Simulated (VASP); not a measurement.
# MoSe2 in VASP: a series of runs

Runs on MoSe2. Level: PBE. Tasks: single point.

Everything below comes from runs of VASP 6.6.1. Logs are shortened: lines on timing, memory, paths and dates and some standing lists are left out, and cuts for length are marked.

### Step 1. The cell of the first run

The cell holds a slab with vacuum, 3 atoms: a = 3.186 Å, b = 3.186 Å, c = 30.978 Å, α = 90.00°, β = 90.00°, γ = 120.00°.

### Step 2. Single point, PBE (strain -4.0%)

INCAR

```
PREC = Accurate
ENCUT = 400
EDIFF = 1E-6
ISMEAR = -1
SIGMA = 0.02
LREAL = False
LASPH = True
NELM = 120
ALGO = Normal
ISIF = 2
LWAVE = False
LCHARG = True
LDIPOL = True
IDIPOL = 3
DIPOL = 0.5 0.5 0.291
GGA = PE
LELF = True
LVHAR = True
LVACPOTAV = True
NBANDS = 20
GGA_COMPAT = False
NELMDL = -8
```

KPOINTS

```
regular mesh
0
Gamma
  12 12 1
```

POSCAR

```
MoSe2
1.0
    3.1861690411      0.0000000000      0.0000000000
   -1.5930845205      2.7593033303      0.0000000000
    0.0000000000      0.0000000000     30.9777226384
Mo Se
1 2
Direct
    0.3333333333      0.6666666667      0.2905313636
    0.6666666667      0.3333333333      0.3454328298
    0.6666666667      0.3333333333      0.2356298974
```

Potentials or basis: VASP PAW PBE potentials, release 64 (Mo_sv, Se).

Launch:

```sh
$ cat potpaw_PBE.64/Mo_sv/POTCAR potpaw_PBE.64/Se/POTCAR > POTCAR
$ mpirun -np 1 vasp_std > vasp.out
```

OUTCAR:

```text
PREC = Accurate
   ENCUT = 400
   EDIFF = 1E-6
   ISMEAR = -1
   LREAL = False
   LASPH = True
   NELM = 120
   ISIF = 2
   GGA = PE
   NELMDL = -8

 ion  position               nearest neighbor table
   1  0.333  0.667  0.291-   2 2.51   3 2.51   2 2.51   3 2.51   2 2.51   3 2.51
   2  0.667  0.333  0.345-   1 2.51   1 2.51   1 2.51
   3  0.667  0.333  0.236-   1 2.51   1 2.51   1 2.51

  LATTYP: Found a hexagonal cell.
 ALAT       =     3.1861690411
 C/A-ratio  =     9.7225609309

  Lattice vectors:

 A1 = (   3.1861690411,   0.0000000000,   0.0000000000)
 A2 = (  -1.5930845205,   2.7593033303,   0.0000000000)
 A3 = (   0.0000000000,   0.0000000000,  30.9777226384)

Analysis of symmetry for initial positions (statically):
=====================================================================
 Subroutine PRICEL returns:
 Original cell was already a primitive cell.

 Routine SETGRP: Setting up the symmetry group for a
 hexagonal supercell.

 Subroutine GETGRP returns: Found 12 space group operations
 (whereof  6 operations were pure point group operations)
 out of a pool of 24 trial point group operations.

The static configuration has the point symmetry C_3v.
 The point group associated with its full space group is D_3h.

Analysis of symmetry for dynamics (positions and initial velocities):
=====================================================================
 Subroutine PRICEL returns:
 Original cell was already a primitive cell.

 Routine SETGRP: Setting up the symmetry group for a
 hexagonal supercell.

 Subroutine GETGRP returns: Found 12 space group operations
 (whereof  6 operations were pure point group operations)
 out of a pool of 24 trial point group operations.

The dynamic configuration has the point symmetry C_3v.
 The point group associated with its full space group is D_3h.

 Subroutine INISYM returns: Found 12 space group operations
 (whereof  6 operations are pure point group operations),
 and found     1 'primitive' translations

----------------------------------------------------------------------------------------

                                     Primitive cell

  volume of cell :     272.3440

  direct lattice vectors                    reciprocal lattice vectors
     3.186169041  0.000000000  0.000000000     0.313856543  0.181205159  0.000000000
    -1.593084520  2.759303330  0.000000000     0.000000000  0.362410319  0.000000000
     0.000000000  0.000000000 30.977722638     0.000000000  0.000000000  0.032281263

  length of vectors
[... 81 lines left out ...]
   NSW    =      0    number of steps for IOM
   IBRION =     -1    ionic relax: 0-MD 1-quasi-New 2-CG
   NFREE  =      0    steps in history (QN), initial steepest desc. (CG)
   ISIF   =      2    stress and relaxation
   ISYM   =      2    0-nonsym 1-usesym 2-fastsym
   POTIM  = 0.5000    time-step for ionic-motion
   TEBEG  =    0.0;   TEEND  =   0.0 temperature during run
   PSTRESS=    0.0 pullay stress
   NELECT =      26.0000    total number of electrons
   NUPDOWN=      -1.0000    fix difference up-down
   EMIN   =  10.00;   EMAX   =-10.00  energy-range for DOS
   EFERMI =   0.00;   METHOD = LEGACY
   ISMEAR =    -1;   SIGMA  =   0.02  broadening in eV -4-tet -1-fermi 0-gaus
   EFERMI_NEDOS =   21; number of points for ismear=-14 and -15
   IALGO  =     38    algorithm
   IMIX   =      4    mixing-type and parameters
     AMIX     =   0.40;   BMIX     =  1.00
     AMIX_MAG =   1.60;   BMIX_MAG =  1.00
  volume/ion in A,a.u.               =      90.78       612.62
  Fermi-wavevector in a.u.,A,eV,Ry     =   0.748215  1.413922  7.616901  0.559826
  Thomas-Fermi vector in A             =   1.844452
   LORBIT       =      0    0 simple, 1 ext, 2 COOP (PROOUT), +10 PAW based schemes
   GGA     = PE    functional components
   LHFCALC =     F    Hartree Fock is set to
   AEXX    =    0.0000 exact exchange contribution
   IVDW    =     0    specifies the selected vdW correction
   LEPSILON=     F    determine dielectric tensor
   LRPA    =     F    only Hartree local field effects (RPA)
 non-spin polarized calculation
  energy-cutoff  :      400.00
  volume of cell :      272.34
 maximum number of plane-waves:      4983
 NGX is ok and might be reduce to    24
   NGX = 11   NGY = 11   NGZ =101

 dipolmoment           0.000000      0.000000     -0.000000 electrons x Angstroem

 number of electron      25.9999999 magnetization

 dipolmoment           0.000000      0.000000      0.000000 electrons x Angstroem

 Free energy of the ion-electron system (eV)
  ---------------------------------------------------
  ext. energy  EPLUGINS =         0.00000000
  ---------------------------------------------------
  free energy    TOTEN  =       -19.83536095 eV

  energy without entropy =      -19.83536095  energy(sigma->0) =      -19.83536095

 E-fermi :  -2.2060     XC(G=0):  -2.6900

 val. band max:       -2.6689138357   @ k =   0.3333   0.3333   0.0000
 cond. band min:      -1.2051962686   @ k =   0.1667   0.1667   0.0000
 fundamental gap:      1.4637175671
 Fermi energy:        -2.2060170550

 k-point     1 :       0.0000    0.0000    0.0000
  band No.  band energies     occupation
      1     -63.4025      2.00000
      2     -37.6411      2.00000
      3     -37.3323      2.00000
      4     -37.3323      2.00000
      5     -17.2853      2.00000
      6     -16.2957      2.00000
[... 426 lines left out ...]
     19       4.2034      0.00000
     20       6.2874      0.00000

------------------------ aborting loop because EDIFF is reached ----------------------------------------

  FORCE on cell =-STRESS in cart. coord.  units (eV):
  Direction    XX          YY          ZZ          XY          YZ          ZX
  --------------------------------------------------------------------------------------
  -------------------------------------------------------------------------------------
  Total        3.8612584      3.8612584      1.0171738      0.0000000      0.0000000      0.0000000
  in kB       22.7154688     22.7154688      5.9839505      0.0000000      0.0000000      0.0000000
  external PRESSURE =      17.1382960 kB  Pullay stress =       0.0000000 kB

 VOLUME and BASIS-vectors are now :
 -----------------------------------------------------------------------------
  energy-cutoff  :      400.00
  volume of cell :      272.34
      direct lattice vectors                 reciprocal lattice vectors
     3.186169041  0.000000000  0.000000000     0.313856543  0.181205159  0.000000000
    -1.593084520  2.759303330  0.000000000     0.000000000  0.362410319  0.000000000
     0.000000000  0.000000000 30.977722638     0.000000000  0.000000000  0.032281263

 POSITION                                       TOTAL-FORCE (eV/Angst)
 -----------------------------------------------------------------------------------
     -0.00000      1.83954      9.00000        -0.000000      0.000000     -0.000000
      1.59308      0.91977     10.70072         0.000000     -0.000000      0.335406
      1.59308      0.91977      7.29928         0.000000     -0.000000     -0.335406
 -----------------------------------------------------------------------------------
    total drift:                                0.000000     -0.000000     -0.000003

  FREE ENERGIE OF THE ION-ELECTRON SYSTEM (eV)
  ---------------------------------------------------
  free  energy   TOTEN  =       -19.8353609549 eV

  energy  without entropy=      -19.8353609549  energy(sigma->0) =      -19.83536095

 vacuum level on the upper side and lower side of the slab         2.502         2.502
```

OSZICAR:

```text
N       E                     dE             d eps       ncg     rms          rms(c)
DAV:   1     0.128821565667E+03    0.12882E+03   -0.11675E+04  1064   0.793E+02
DAV:   2    -0.983863200586E+01   -0.13866E+03   -0.13445E+03  1100   0.185E+02
DAV:   3    -0.206432582618E+02   -0.10805E+02   -0.10751E+02  1072   0.468E+01
[... 17 lines left out ...]
DAV:  21    -0.198353410550E+02   -0.20705E-04   -0.10151E-06   800   0.378E-03    0.183E-03
DAV:  22    -0.198353530021E+02   -0.11947E-04   -0.42710E-07   748   0.203E-03    0.804E-04
DAV:  23    -0.198353576988E+02   -0.46967E-05   -0.12695E-07   660   0.886E-04    0.489E-04
DAV:  24    -0.198353601201E+02   -0.24212E-05   -0.61217E-08   656   0.788E-04    0.196E-04
DAV:  25    -0.198353609549E+02   -0.83485E-06   -0.67546E-09   536   0.288E-04
   1 F= -.19835361E+02 E0= -.19835361E+02  d E =-.119643E-11
```

It took 4 min on 1 thread of Intel Xeon (Emerald Rapids), shared host; peak memory 0.33 GiB.

Results:

```yaml
Free_energy: -19.8354 eV
Largest_force: 0.335 eV/Å
Band_gap_on_the_k_mesh: 1.46 eV (least direct gap 1.87 eV)
```

Forces on the atoms (eV/Å):
```
Mo   0.000  0.000  0.000
Se   0.000  0.000  0.335
Se   0.000  0.000 -0.335
```

Levels at points of the mesh, in eV from the valence-band top:
| k point | band 11 | band 12 | band 13 | band 14 | band 15 | band 16 |
| --- | --- | --- | --- | --- | --- | --- |
| (0.00, 0.00, 0.00) | -0.90 | -0.90 | -0.70 | 3.21 | 3.21 | 3.40 |
| (0.50, 0.00, 0.00) | -2.23 | -0.82 | -0.36 | 2.29 | 2.54 | 3.64 |

Caveat: the cell differs from its parent crystal (strain -4.0%).

(Part 1 of 2 ends here.)
